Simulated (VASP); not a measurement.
Input of a VASP 6.6.1 run:

The input INCAR:

```
PREC     = Accurate       # precision mode
ENCUT    = 400            # plane-wave cutoff, eV
EDIFF    = 1E-6           # SCF threshold, eV
ISMEAR   = 0              # smearing method
SIGMA    = 0.02           # smearing width, eV
LREAL    = False          # projectors in reciprocal space
LASPH    = True           # aspherical terms in the spheres
NELM     = 120            # most SCF steps
ALGO     = Normal         # electronic algorithm
ISIF     = 2              # what is computed and relaxed
LWAVE    = False          # write WAVECAR
LCHARG   = False          # write CHGCAR
LDIPOL   = True         
IDIPOL   = 3            
DIPOL    = 0.5 0.5 0.500
GGA      = PE             # functional
NBANDS   = 20             # bands
GGA_COMPAT= False        
NELMDL   = -8
```

The input KPOINTS:

```
Automatic mesh
0
Gamma
  12 12 1
```

POSCAR

```
Te2Mo
1.0
    3.5552932050      0.0000000000      0.0000000000
   -1.7776466030      3.0789742340      0.0000000000
    0.0000000000      0.0000000000     19.6156044960
Te Mo
2 1
Direct
    0.3333333333      0.6666666667      0.4078385655
    0.3333333333      0.6666666667      0.5921614345
    0.6666666667      0.3333333333      0.5000000000
```

Potentials or basis: VASP PAW PBE potentials, release 64 (Te, Mo_sv).

Command:

```sh
$ cat potpaw_PBE.64/Te/POTCAR potpaw_PBE.64/Mo_sv/POTCAR > POTCAR
$ mpirun -np 1 vasp_std > vasp.out
```

Task: Predict the band gap on the k mesh.

Result: 1.08 eV.

Task: Estimate the largest force.

Result: 0.015 eV/Å.

Forces on the atoms (eV/Å):
```
Te   0.000  0.000 -0.015
Te   0.000  0.000  0.015
Mo   0.000  0.000  0.000
```

Caveat: spin-orbit coupling is left out, which moves the levels of the heavy elements.

Timing: the PBE single point behind this (3 atoms in its input) needed 80 s of wall time on one MPI rank of Intel Xeon 8481C. The host was shared, so the time is rough.
